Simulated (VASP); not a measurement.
# Be (P6_3/mmc) in VASP: single point with r2SCAN

Aim: the single point of Be with r2SCAN.

All numbers are computed with VASP 6.6.1; they aren't measurements. Logs are shortened: lines on timing, memory, paths and dates and some standing lists are left out, and cuts for length are marked.

## 1. The cell of the first run

It takes space group P6_3/mmc (No. 194, hexagonal). The conventional cell has a = 2.255 Å, b = 2.255 Å, c = 3.682 Å, α = 90.00°, β = 90.00°, γ = 120.00°. Within 3.0 Å of Be (site symmetry -6m2) lie 12 Be at 2.25 Å.

## 2. Single point, r2SCAN

File POSCAR:

```
Be
1.0
    2.2547480000      0.0000000000      0.0000000000
   -1.1273740000      1.9526690000      0.0000000000
    0.0000000000      0.0000000000      3.6819890000
Be
2
Direct
    0.0000000000      0.0000000000      0.0000000000
    0.3333333300      0.6666666700      0.5000000000
```

File INCAR.step1:

```
PREC = Accurate
ENCUT = 660
ISMEAR = 0
SIGMA = 0.1
LREAL = F
LASPH = T
NELM = 120
NBANDS = 9
GGA = PE
ALGO = Normal
EDIFF = 1E-5
LWAVE = T
LCHARG = F
GGA_COMPAT = F
```

File INCAR.step2:

```
PREC = Accurate
ENCUT = 660
EDIFF = 1E-6
ISMEAR = 0
SIGMA = 0.1
LREAL = F
LASPH = T
NELM = 120
ALGO = Normal
ISIF = 2
LWAVE = F
LCHARG = T
METAGGA = R2SCAN
LMIXTAU = T
LELF = T
LVHAR = T
NBANDS = 9
ISTART = 1
GGA_COMPAT = F
```

File KPOINTS:

```
regular mesh
0
Gamma
  9 9 6
```

Potentials or basis: VASP PAW PBE potentials, release 64 (Be).

Command:

```
> cat potpaw_PBE.64/Be/POTCAR > POTCAR
> cp INCAR.step1 INCAR
> mpirun -np 1 vasp_std > vasp.out
> cp INCAR.step2 INCAR
> mpirun -np 1 vasp_std > vasp.out
```

OUTCAR:

```text
PREC = Accurate
   ENCUT = 660
   EDIFF = 1E-6
   ISMEAR = 0
   LREAL = F
   LASPH = T
   NELM = 120
   ISIF = 2
   METAGGA = R2SCAN
   ISTART = 1

 ion  position               nearest neighbor table
   1  0.000  0.000  0.000-   2 2.25   2 2.25   2 2.25   2 2.25   2 2.25   2 2.25
   2  0.333  0.667  0.500-   1 2.25   1 2.25   1 2.25   1 2.25   1 2.25   1 2.25

  LATTYP: Found a hexagonal cell.
 ALAT       =     2.2547480000
 C/A-ratio  =     1.6329935762

  Lattice vectors:

 A1 = (   2.2547480000,   0.0000000000,   0.0000000000)
 A2 = (  -1.1273740000,   1.9526690000,   0.0000000000)
 A3 = (   0.0000000000,   0.0000000000,   3.6819890000)

Analysis of symmetry for initial positions (statically):
=====================================================================
 Subroutine PRICEL returns:
 Original cell was already a primitive cell.

 Routine SETGRP: Setting up the symmetry group for a
 hexagonal supercell.

 Subroutine GETGRP returns: Found 24 space group operations
 (whereof 12 operations were pure point group operations)
 out of a pool of 24 trial point group operations.

The static configuration has the point symmetry D_3h.
 The point group associated with its full space group is D_6h.

Analysis of symmetry for dynamics (positions and initial velocities):
=====================================================================
 Subroutine PRICEL returns:
 Original cell was already a primitive cell.

 Routine SETGRP: Setting up the symmetry group for a
 hexagonal supercell.

 Subroutine GETGRP returns: Found 24 space group operations
 (whereof 12 operations were pure point group operations)
 out of a pool of 24 trial point group operations.

The dynamic configuration has the point symmetry D_3h.
 The point group associated with its full space group is D_6h.

 Subroutine INISYM returns: Found 24 space group operations
 (whereof 12 operations are pure point group operations),
 and found     1 'primitive' translations

----------------------------------------------------------------------------------------

                                     Primitive cell

  volume of cell :      16.2110

  direct lattice vectors                    reciprocal lattice vectors
     2.254748000  0.000000000  0.000000000     0.443508543  0.256059783  0.000000000
    -1.127374000  1.952669000  0.000000000     0.000000000  0.512119566  0.000000000
     0.000000000  0.000000000  3.681989000     0.000000000  0.000000000  0.271592338

  length of vectors
     2.254748000  2.254747959  3.681989000     0.512119556  0.512119566  0.271592338

  position of ions in fractional coordinates (direct lattice)
     0.000000000  0.000000000  0.000000000
     0.333333330  0.666666670  0.500000000

  ion indices of the primitive-cell ions
   primitive index   ion index
                 1           1
                 2           2

----------------------------------------------------------------------------------------

 KPOINTS: regular mesh

Automatic generation of k-mesh.
 Grid dimensions read from file:
 generate k-points for:    9    9    6

 Generating k-lattice:

  Cartesian coordinates                     Fractional coordinates (reciprocal lattice)
     0.049278727  0.028451087  0.000000000     0.111111111 -0.000000000  0.000000000
     0.000000000  0.056902174  0.000000000     0.000000000  0.111111111  0.000000000
     0.000000000  0.000000000  0.045265390     0.000000000  0.000000000  0.166666667

  Length of vectors
     0.056902173  0.056902174  0.045265390

  Shift w.r.t. Gamma in fractional coordinates (k-lattice)
     0.000000000  0.000000000  0.000000000

 Subroutine IBZKPT returns following result:
 ===========================================

 Found     48 irreducible k-points:

 Following reciprocal coordinates:
            Coordinates               Weight
  0.000000  0.000000  0.000000      1.000000
  0.111111  0.000000  0.000000      6.000000
  0.222222  0.000000  0.000000      6.000000
  0.333333  0.000000  0.000000      6.000000
  0.444444  0.000000  0.000000      6.000000
  0.111111  0.111111  0.000000      6.000000
[... 16 lines left out ...]
  0.333333  0.222222  0.166667     24.000000
  0.333333  0.333333  0.166667      4.000000
 [... further k-points ...]
   k-points           NKPTS =     48   k-points in BZ     NKDIM =     48   number of bands    NBANDS=      9
   number of dos      NEDOS =    301   number of ions     NIONS =      2
   total plane-waves  NPLWV =  12800
   dimension x,y,z NGX =    20 NGY =   20 NGZ =   32
   dimension x,y,z NGXF=    40 NGYF=   40 NGZF=   64
   ions per type =               2
   NGX,Y,Z   is equivalent  to a cutoff of  14.75, 14.75, 14.45 a.u.
   NGXF,Y,Z  is equivalent  to a cutoff of  29.49, 29.49, 28.90 a.u.
 SYSTEM =  unknown system
   PREC   = accura    normal or accurate (medium, high low for compatibility)
   ISTART =      1    job   : 0-new  1-cont  2-samecut
   ICHARG =      0    charge: 1-file 2-atom 10-const
   ISPIN  =      1    spin polarized calculation?
   LNONCOLLINEAR =      F non collinear calculations
   LSORBIT =      F    spin-orbit coupling
   LASPH  =      T    aspherical Exc in radial PAW
   ENCUT  =  660.0 eV  48.51 Ry    6.96 a.u.   4.72  4.72  7.71*2*pi/ulx,y,z
   NELM   =    120;   NELMIN=  2; NELMDL=  0     # of ELM steps
   EDIFF  = 0.1E-05   stopping-criterion for ELM
   LREAL  =      F    real-space projection
   EDIFFG = 0.1E-04   stopping-criterion for IOM
   NSW    =      0    number of steps for IOM
   IBRION =     -1    ionic relax: 0-MD 1-quasi-New 2-CG
   NFREE  =      0    steps in history (QN), initial steepest desc. (CG)
   ISIF   =      2    stress and relaxation
   ISYM   =      2    0-nonsym 1-usesym 2-fastsym
   POTIM  = 0.5000    time-step for ionic-motion
   TEBEG  =    0.0;   TEEND  =   0.0 temperature during run
   PSTRESS=    0.0 pullay stress
   NELECT =       4.0000    total number of electrons
   NUPDOWN=      -1.0000    fix difference up-down
   EMIN   =  10.00;   EMAX   =-10.00  energy-range for DOS
   EFERMI =   0.00;   METHOD = LEGACY
   ISMEAR =     0;   SIGMA  =   0.10  broadening in eV -4-tet -1-fermi 0-gaus
   EFERMI_NEDOS =   21; number of points for ismear=-14 and -15
   IALGO  =     38    algorithm
   IMIX   =      4    mixing-type and parameters
     AMIX     =   0.40;   BMIX     =  1.00
     AMIX_MAG =   1.60;   BMIX_MAG =  1.00
  volume/ion in A,a.u.               =       8.11        54.70
  Fermi-wavevector in a.u.,A,eV,Ry     =   1.026814  1.940397 14.345262  1.054347
  Thomas-Fermi vector in A             =   2.160726
   LORBIT       =      0    0 simple, 1 ext, 2 COOP (PROOUT), +10 PAW based schemes
   METAGGA = R2SCAN    functional components
   LHFCALC =     F    Hartree Fock is set to
   AEXX    =    0.0000 exact exchange contribution
   IVDW    =     0    specifies the selected vdW correction
   LEPSILON=     F    determine dielectric tensor
   LRPA    =     F    only Hartree local field effects (RPA)
 non-spin polarized calculation
 Gauss-broadening in eV      SIGMA  =   0.10
  energy-cutoff  :      660.00
  volume of cell :       16.21
 maximum number of plane-waves:       640
 NGX is ok and might be reduce to    20

 number of electron       4.0000000 magnetization

 Free energy of the ion-electron system (eV)
  ---------------------------------------------------
  ext. energy  EPLUGINS =         0.00000000
  ---------------------------------------------------
  free energy    TOTEN  =        -8.67113332 eV

  energy without entropy =       -8.66984070  energy(sigma->0) =       -8.67048701

 E-fermi :   6.5548     XC(G=0): -11.1752

 val. band max:        6.5237981672   @ k =   0.3333   0.1111   0.0000
 cond. band min:       7.2660187342   @ k =   0.0000   0.0000   0.0000
 fundamental gap:      0.7422205670
 Fermi energy:         6.5547819251

 k-point     1 :       0.0000    0.0000    0.0000
  band No.  band energies     occupation
      1      -5.1705      2.00000
      2       1.9190      2.00000
      3       7.2660      0.00000
      4      24.7158      0.00000
      5      24.7158      0.00000
      6      27.4984      0.00000
      7      27.4984      0.00000
      8      28.2588      0.00000
      9      35.3064      0.00000

 k-point     2 :       0.1111    0.0000    0.0000
  band No.  band energies     occupation
      1      -4.7812      2.00000
      2       2.4190      2.00000
      3       7.4206      0.00000
      4      21.7979      0.00000
      5      22.8634      0.00000
      6      27.2667      0.00000
      7      27.7744      0.00000
      8      28.0023      0.00000
      9      31.7412      0.00000

 k-point     3 :       0.2222    0.0000    0.0000
  band No.  band energies     occupation
      1      -3.6136      2.00000
      2       3.9134      2.00000
      3       7.7594      0.00000
      4      16.8084      0.00000
      5      20.4062      0.00000
      6      24.9365      0.00000
      7      25.1464      0.00000
      8      27.1002      0.00000
      9      28.4209      0.00000

 k-point     4 :       0.3333    0.0000    0.0000
  band No.  band energies     occupation
      1      -1.6815      2.00000
      2       6.3746      1.98918
      3       7.3161      0.00000
      4      13.3395      0.00000
      5      18.6126      0.00000
      6      19.7616      0.00000
      7      20.9376      0.00000
      8      25.8240      0.00000
      9      27.9173      0.00000

 k-point     5 :       0.4444    0.0000    0.0000
  band No.  band energies     occupation
      1       0.8685      2.00000
      2       4.7056      2.00000
      3       9.6220      0.00000
      4      13.2774      0.00000
      5      14.8169      0.00000
      6      17.6783      0.00000
      7      17.6891      0.00000
      8      25.0724      0.00000
      9      27.8509      0.00000

 k-point     6 :       0.1111    0.1111    0.0000
  band No.  band energies     occupation
      1      -4.0020      2.00000
      2       3.4164      2.00000
      3       7.6966      0.00000
      4      18.7776      0.00000
      5      19.7481      0.00000
      6      26.2930      0.00000
      7      26.5980      0.00000
      8      26.7726      0.00000
      9      31.3499      0.00000
[... 169 lines left out ...]
 k-point    21 :       0.4444    0.1111    0.1667
  band No.  band energies     occupation
      1       2.3181      2.00000
      2       4.0362      2.00000
      3      10.1801      0.00000
      4      11.0538      0.00000
      5      14.5180      0.00000
      6      16.6478      0.00000
      7      20.3320      0.00000
      8      22.6873      0.00000
      9      28.0597      0.00000

 k-point    22 :       0.2222    0.2222    0.1667
  band No.  band energies     occupation
      1      -0.2512      2.00000
      2       5.4667      2.00000
      3      10.6767      0.00000
      4      11.0657      0.00000
      5      14.5857      0.00000
      6      18.8474      0.00000
      7      20.9691      0.00000
      8      23.7333      0.00000
      9      26.4846      0.00000

 k-point    23 :       0.3333    0.2222    0.1667
  band No.  band energies     occupation
      1       2.3800      2.00000
      2       5.8115      2.00000
      3       8.7450      0.00000
      4      11.3606      0.00000
      5      13.0772      0.00000
      6      16.2926      0.00000
      7      20.6724      0.00000
      8      21.9912      0.00000
      9      24.5413      0.00000

 k-point    24 :       0.3333    0.3333    0.1667
  band No.  band energies     occupation
      1       4.7982      2.00000
      2       6.0473      2.00000
      3       6.0473      2.00000
      4      11.9453      0.00000
      5      13.9038      0.00000
      6      13.9038      0.00000
      7      21.4883      0.00000
      8      21.7950      0.00000
      9      21.7950      0.00000

 [... further k-points ...]
[... 5 lines left out ...]
  --------------------------------------------------------------------------------------
  -------------------------------------------------------------------------------------
  Total        0.2385023      0.2385022     -1.4129287      0.0000000      0.0000000      0.0000000
  in kB       23.5718651     23.5718640   -139.6438138      0.0000000      0.0000000      0.0000000
  external PRESSURE =     -30.8333616 kB  Pullay stress =       0.0000000 kB

 VOLUME and BASIS-vectors are now :
 -----------------------------------------------------------------------------
  energy-cutoff  :      660.00
  volume of cell :       16.21
      direct lattice vectors                 reciprocal lattice vectors
     2.254748000  0.000000000  0.000000000     0.443508543  0.256059783  0.000000000
    -1.127374000  1.952669000  0.000000000     0.000000000  0.512119566  0.000000000
     0.000000000  0.000000000  3.681989000     0.000000000  0.000000000  0.271592338

 POSITION                                       TOTAL-FORCE (eV/Angst)
 -----------------------------------------------------------------------------------
      0.00000      0.00000      0.00000         0.000000      0.000000      0.000000
     -0.00000      1.30178      1.84099        -0.000000     -0.000000      0.000000
 -----------------------------------------------------------------------------------
    total drift:                               -0.000000      0.000000     -0.000000

  FREE ENERGIE OF THE ION-ELECTRON SYSTEM (eV)
  ---------------------------------------------------
  free  energy   TOTEN  =        -8.6711333157 eV

  energy  without entropy=       -8.6698406969  energy(sigma->0) =       -8.67048701
```

It took 17 s on 1 thread of Intel Xeon 8481C, shared host; peak memory 0.14 GiB.

What came out:

```
Free energy            : -8.6711 eV
Pressure               : -3.1 GPa
Band gap on the k mesh : zero (bands 2 and 3 overlap by 1.83 eV)
```

Levels at points of the mesh, in eV from the Fermi level:
```csv
k point,band 1,band 2,band 3,band 4,band 5
"(0.00, 0.00, 0.00)",-11.73,-4.64,0.71,18.16,18.16
"(0.00, 0.00, 0.50)",-9.52,-9.52,10.47,10.47,19.77
```

Caveat: the stress differs along the axes, from -14 to 2 GPa; the PAW data sets were made with another functional, which shifts forces and pressure a little.

The gap in the log of VASP goes by the Fermi energy; the results here count the filled bands.